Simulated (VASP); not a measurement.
# Ir (P6_3/mmc) in VASP: relaxation of cell and atoms with PBE

Aim: the relaxation of cell and atoms of Ir with PBE.

Program: VASP 6.6.1. These are calculated values, not measurements. Logs are shortened: lines on timing, memory, paths and dates and some standing lists are left out, and cuts for length are marked.

### 1 The cell of the first run

It takes space group P6_3/mmc (No. 194, hexagonal). The conventional cell has a = 3.979 Å, b = 3.979 Å, c = 6.333 Å, α = 90.00°, β = 90.00°, γ = 120.00°. Ir (site symmetry 3m) has 4 Ir at 2.42 Å within 3.2 Å.

This isn't the form of Ir at room conditions, which is fcc.

### 2 Relaxation of cell and atoms, PBE

Contents of INCAR:

```
SYSTEM = Ir
PREC = Accurate
ENCUT = 500
EDIFF = 1E-7
ISMEAR = 0
SIGMA = 0.1
LREAL = .False.
LASPH = .True.
NELM = 120
ALGO = Normal
ISIF = 3
LWAVE = .False.
LCHARG = .False.
GGA = PE
IBRION = 2
NSW = 80
EDIFFG = -0.01
GGA_COMPAT = .False.
NELMIN = 4
```

Contents of KPOINTS:

```
regular mesh
0
Gamma
  12 12 8
  0 0 0
```

Contents of POSCAR:

```
Ir
1.0
    3.9786080435      0.0000000000      0.0000000000
   -1.9893040218      3.4455756374      0.0000000000
    0.0000000000      0.0000000000      6.3332711304
Ir
4
Direct
    0.6666666667      0.3333333333      0.0590205687
    0.3333333333      0.6666666667      0.5590205687
    0.6666666667      0.3333333333      0.4409794313
    0.3333333333      0.6666666667      0.9409794313
```

Potentials or basis: VASP PAW PBE potentials, release 64 (Ir).

On the command line:

```console
> cat potpaw_PBE.64/Ir/POTCAR > POTCAR
> mpirun -np 1 vasp_std > vasp.out
```

OUTCAR:

```text
SYSTEM = Ir
   PREC = Accurate
   ENCUT = 500
   EDIFF = 1E-7
   ISMEAR = 0
   LREAL = .False.
   LASPH = .True.
   NELM = 120
   ISIF = 3
   GGA = PE
   IBRION = 2
   NSW = 80
   EDIFFG = -0.01
   NELMIN = 4

 ion  position               nearest neighbor table
   1  0.667  0.333  0.059-   4 2.42   4 2.42   4 2.42   3 2.42
   2  0.333  0.667  0.559-   3 2.42   3 2.42   3 2.42   4 2.42
   3  0.667  0.333  0.441-   2 2.42   2 2.42   2 2.42   1 2.42
   4  0.333  0.667  0.941-   1 2.42   1 2.42   1 2.42   2 2.42

  LATTYP: Found a hexagonal cell.
 ALAT       =     3.9786080435
 C/A-ratio  =     1.5918308768

  Lattice vectors:

 A1 = (   3.9786080435,   0.0000000000,   0.0000000000)
 A2 = (  -1.9893040218,   3.4455756374,   0.0000000000)
 A3 = (   0.0000000000,   0.0000000000,   6.3332711304)

Analysis of symmetry for initial positions (statically):
=====================================================================
 Subroutine PRICEL returns:
 Original cell was already a primitive cell.

 Routine SETGRP: Setting up the symmetry group for a
 hexagonal supercell.

 Subroutine GETGRP returns: Found 24 space group operations
 (whereof 12 operations were pure point group operations)
 out of a pool of 24 trial point group operations.

The static configuration has the point symmetry D_3d.
 The point group associated with its full space group is D_6h.

Analysis of symmetry for dynamics (positions and initial velocities):
=====================================================================
 Subroutine PRICEL returns:
 Original cell was already a primitive cell.

 Routine SETGRP: Setting up the symmetry group for a
 hexagonal supercell.

 Subroutine GETGRP returns: Found 24 space group operations
 (whereof 12 operations were pure point group operations)
 out of a pool of 24 trial point group operations.

The dynamic configuration has the point symmetry D_3d.
 The point group associated with its full space group is D_6h.

 Subroutine INISYM returns: Found 24 space group operations
 (whereof 12 operations are pure point group operations),
 and found     1 'primitive' translations

----------------------------------------------------------------------------------------

                                     Primitive cell

  volume of cell :      86.8202

  direct lattice vectors                    reciprocal lattice vectors
     3.978608043  0.000000000  0.000000000     0.251344186  0.145113633  0.000000000
    -1.989304022  3.445575637  0.000000000     0.000000000  0.290227267  0.000000000
     0.000000000  0.000000000  6.333271130     0.000000000  0.000000000  0.157896288

  length of vectors
     3.978608043  3.978608044  6.333271130     0.290227267  0.290227267  0.157896288

  position of ions in fractional coordinates (direct lattice)
     0.666666667  0.333333333  0.059020569
     0.333333333  0.666666667  0.559020569
     0.666666667  0.333333333  0.440979431
     0.333333333  0.666666667  0.940979431

  ion indices of the primitive-cell ions
   primitive index   ion index
                 1           1
                 2           2
                 3           3
                 4           4

----------------------------------------------------------------------------------------

 KPOINTS: regular mesh

Automatic generation of k-mesh.
 Grid dimensions read from file:
 generate k-points for:   12   12    8

 Generating k-lattice:

  Cartesian coordinates                     Fractional coordinates (reciprocal lattice)
     0.020945349  0.012092803  0.000000000     0.083333333  0.000000000  0.000000000
     0.000000000  0.024185606  0.000000000     0.000000000  0.083333333  0.000000000
     0.000000000  0.000000000  0.019737036     0.000000000  0.000000000  0.125000000

  Length of vectors
     0.024185606  0.024185606  0.019737036

  Shift w.r.t. Gamma in fractional coordinates (k-lattice)
     0.000000000  0.000000000  0.000000000

 Subroutine IBZKPT returns following result:
 ===========================================

 Found     95 irreducible k-points:

 Following reciprocal coordinates:
            Coordinates               Weight
  0.000000  0.000000  0.000000      1.000000
  0.083333  0.000000  0.000000      6.000000
  0.166667  0.000000  0.000000      6.000000
  0.250000  0.000000  0.000000      6.000000
  0.333333  0.000000  0.000000      6.000000
  0.416667  0.000000  0.000000      6.000000
[... 16 lines left out ...]
  0.250000  0.000000  0.125000     12.000000
  0.333333  0.000000  0.125000     12.000000
 [... further k-points ...]
   k-points           NKPTS =     95   k-points in BZ     NKDIM =     95   number of bands    NBANDS=     22
   number of dos      NEDOS =    301   number of ions     NIONS =      4
   total plane-waves  NPLWV =  43200
   dimension x,y,z NGX =    30 NGY =   30 NGZ =   48
   dimension x,y,z NGXF=    60 NGYF=   60 NGZF=   96
   ions per type =               4
   NGX,Y,Z   is equivalent  to a cutoff of  12.54, 12.54, 12.60 a.u.
   NGXF,Y,Z  is equivalent  to a cutoff of  25.07, 25.07, 25.20 a.u.
 SYSTEM =  Ir
   PREC   = accura    normal or accurate (medium, high low for compatibility)
   ISTART =      0    job   : 0-new  1-cont  2-samecut
   ICHARG =      2    charge: 1-file 2-atom 10-const
   ISPIN  =      1    spin polarized calculation?
   LNONCOLLINEAR =      F non collinear calculations
   LSORBIT =      F    spin-orbit coupling
   LASPH  =      T    aspherical Exc in radial PAW
   ENCUT  =  500.0 eV  36.75 Ry    6.06 a.u.   7.25  7.25 11.55*2*pi/ulx,y,z
   NELM   =    120;   NELMIN=  4; NELMDL= -5     # of ELM steps
   EDIFF  = 0.1E-06   stopping-criterion for ELM
   LREAL  =      F    real-space projection
   EDIFFG = -.1E-01   stopping-criterion for IOM
   NSW    =     80    number of steps for IOM
   IBRION =      2    ionic relax: 0-MD 1-quasi-New 2-CG
   NFREE  =      1    steps in history (QN), initial steepest desc. (CG)
   ISIF   =      3    stress and relaxation
   ISYM   =      2    0-nonsym 1-usesym 2-fastsym
   POTIM  = 0.5000    time-step for ionic-motion
   TEBEG  =    0.0;   TEEND  =   0.0 temperature during run
   PSTRESS=    0.0 pullay stress
   NELECT =      36.0000    total number of electrons
   NUPDOWN=      -1.0000    fix difference up-down
   EMIN   =  10.00;   EMAX   =-10.00  energy-range for DOS
   EFERMI =   0.00;   METHOD = LEGACY
   ISMEAR =     0;   SIGMA  =   0.10  broadening in eV -4-tet -1-fermi 0-gaus
   EFERMI_NEDOS =   21; number of points for ismear=-14 and -15
   IALGO  =     38    algorithm
   IMIX   =      4    mixing-type and parameters
     AMIX     =   0.40;   BMIX     =  1.00
     AMIX_MAG =   1.60;   BMIX_MAG =  1.00
  volume/ion in A,a.u.               =      21.71       146.47
  Fermi-wavevector in a.u.,A,eV,Ry     =   1.220774  2.306929 20.276620  1.490290
  Thomas-Fermi vector in A             =   2.355980
   LORBIT       =      0    0 simple, 1 ext, 2 COOP (PROOUT), +10 PAW based schemes
   GGA     = PE    functional components
   LHFCALC =     F    Hartree Fock is set to
   AEXX    =    0.0000 exact exchange contribution
   IVDW    =     0    specifies the selected vdW correction
   LEPSILON=     F    determine dielectric tensor
   LRPA    =     F    only Hartree local field effects (RPA)
 conjugate gradient relaxation of ions
 non-spin polarized calculation
 Gauss-broadening in eV      SIGMA  =   0.10
  energy-cutoff  :      500.00
  volume of cell :       86.82
 maximum number of plane-waves:      2249
 NGX is ok and might be reduce to    30
   NGX = 15   NGY = 15   NGZ = 23

--------------------------------------- Ionic step        1  -------------------------------------------

 number of electron      36.0000004 magnetization

 Free energy of the ion-electron system (eV)
  ---------------------------------------------------
  ext. energy  EPLUGINS =         0.00000000
  ---------------------------------------------------
  free energy    TOTEN  =       -31.21692270 eV

  energy without entropy =      -31.18565734  energy(sigma->0) =      -31.20129002

------------------------ aborting loop because EDIFF is reached ----------------------------------------

  FORCE on cell =-STRESS in cart. coord.  units (eV):
  Direction    XX          YY          ZZ          XY          YZ          ZX
  --------------------------------------------------------------------------------------
  -------------------------------------------------------------------------------------
  Total       -0.2623853     -0.2623853     -0.2897776      0.0000000     -0.0000000      0.0000000
  in kB       -4.8420476     -4.8420476     -5.3475448      0.0000000     -0.0000000      0.0000000
  external PRESSURE =      -5.0105467 kB  Pullay stress =       0.0000000 kB
[... 95 lines left out ...]
  FREE ENERGIE OF THE ION-ELECTRON SYSTEM (eV)
  ---------------------------------------------------
  free  energy   TOTEN  =       -31.2174662853 eV

  energy  without entropy=      -31.1864561922  energy(sigma->0) =      -31.20196124

[... ionic steps 4 to 7 ...]

--------------------------------------- Ionic step        8  -------------------------------------------

 number of electron      36.0000005 magnetization

------------------------ aborting loop because EDIFF is reached ----------------------------------------

  FORCE on cell =-STRESS in cart. coord.  units (eV):
  Direction    XX          YY          ZZ          XY          YZ          ZX
  --------------------------------------------------------------------------------------
  -------------------------------------------------------------------------------------
  Total       -0.0502171     -0.0502171     -0.0085559      0.0000000     -0.0000000      0.0000000
  in kB       -0.9286441     -0.9286441     -0.1582214      0.0000000     -0.0000000      0.0000000
  external PRESSURE =      -0.6718366 kB  Pullay stress =       0.0000000 kB
[... 61 lines left out ...]
  energy  without entropy=      -31.1881377785  energy(sigma->0) =      -31.20320382

--------------------------------------- Ionic step       10  -------------------------------------------

 number of electron      36.0000005 magnetization

 Free energy of the ion-electron system (eV)
  ---------------------------------------------------
  ext. energy  EPLUGINS =         0.00000000
  ---------------------------------------------------
  free energy    TOTEN  =       -31.21828131 eV

  energy without entropy =      -31.18816005  energy(sigma->0) =      -31.20322068

 E-fermi :   5.1466     XC(G=0): -11.1263

 val. band max:        5.1432991777   @ k =   0.2500   0.2500   0.2500
 cond. band min:       5.1518425829   @ k =   0.3333   0.0000   0.0000
 fundamental gap:      0.0085434052
 Fermi energy:         5.1465869159

 k-point     1 :       0.0000    0.0000    0.0000
  band No.  band energies     occupation
      1      -2.8082      2.00000
      2      -0.6053      2.00000
      3      -0.1756      2.00000
      4      -0.1756      2.00000
      5       0.1154      2.00000
      6       0.1154      2.00000
[... 574 lines left out ...]
      6       0.2400      2.00000
[... 14 lines left out ...]
     21       6.1145      0.00000
     22       6.5629      0.00000

 [... further k-points ...]
[... 5 lines left out ...]
  --------------------------------------------------------------------------------------
  -------------------------------------------------------------------------------------
  Total        0.0017650      0.0017650      0.0098976     -0.0000000      0.0000000     -0.0000000
  in kB        0.0326527      0.0326527      0.1831096     -0.0000000      0.0000000     -0.0000000
  external PRESSURE =       0.0828050 kB  Pullay stress =       0.0000000 kB
[... 19 lines left out ...]
  FREE ENERGIE OF THE ION-ELECTRON SYSTEM (eV)
  ---------------------------------------------------
  free  energy   TOTEN  =       -31.2182813147 eV

  energy  without entropy=      -31.1881600455  energy(sigma->0) =      -31.20322068

 reached required accuracy - stopping structural energy minimisation
```

Run time: 18 min. Hardware: 1 thread of Oxide Virtual Turin-like, shared host; peak memory 0.26 GiB.

What came out:

| Quantity | Value |
| --- | --- |
| Free energy | -31.2183 eV |
| Relaxed volume | 21.65 Å³/atom |
| Relaxed cell | a = 3.964 Å, b = 3.964 Å, c = 6.364 Å, α = 90.00°, β = 90.00°, γ = 120.00° |
| Space group after relaxing (to 0.1 Å) | P6_3/mmc (No. 194) |
| Energy gained by relaxing | 0.3 meV/atom |
| Ionic steps | 10 |
| Pressure after relaxing | 0.0 GPa |
| Band gap on the k mesh | zero (bands 18 and 19 overlap by 0.45 eV) |

Forces in eV/Å, atoms in the order of the input:
```
Ir   0.000  0.000 -0.002
Ir   0.000  0.000 -0.002
Ir   0.000  0.000  0.002
Ir   0.000  0.000  0.002
```

Step by step:
| step | energy change (eV) | largest force (eV/Å) | pressure (GPa) | volume (Å³) |
| --- | --- | --- | --- | --- |
| 1 | 0.0000 | 0.0565 | -0.50 | 86.82 |
| 2 | 0.0018 | 0.0178 | 1.30 | 85.97 |
| 3 | -0.0005 | 0.0336 | 0.07 | 86.54 |
| 4 | -0.0008 | 0.0107 | 0.03 | 86.57 |
| 5 | -0.0009 | 0.0220 | -0.04 | 86.61 |
| 6 | -0.0009 | 0.0204 | -0.04 | 86.61 |
| 7 | -0.0012 | 0.0153 | -0.05 | 86.62 |
| 8 | -0.0013 | 0.0057 | -0.07 | 86.64 |
| 9 | -0.0013 | 0.0046 | -0.07 | 86.64 |
| 10 | -0.0014 | 0.0021 | 0.01 | 86.60 |

Final structure:
```
Ir
1.0
     3.96387    0.00000    0.00000
    -1.98194    3.43281    0.00000
     0.00000    0.00000    6.36446
Ir
4
Direct
  0.66667 0.33333 0.06055
  0.33333 0.66667 0.56055
  0.66667 0.33333 0.43945
  0.33333 0.66667 0.93945
```

Caveat: spin-orbit coupling is left out, which moves the levels of the heavy elements.
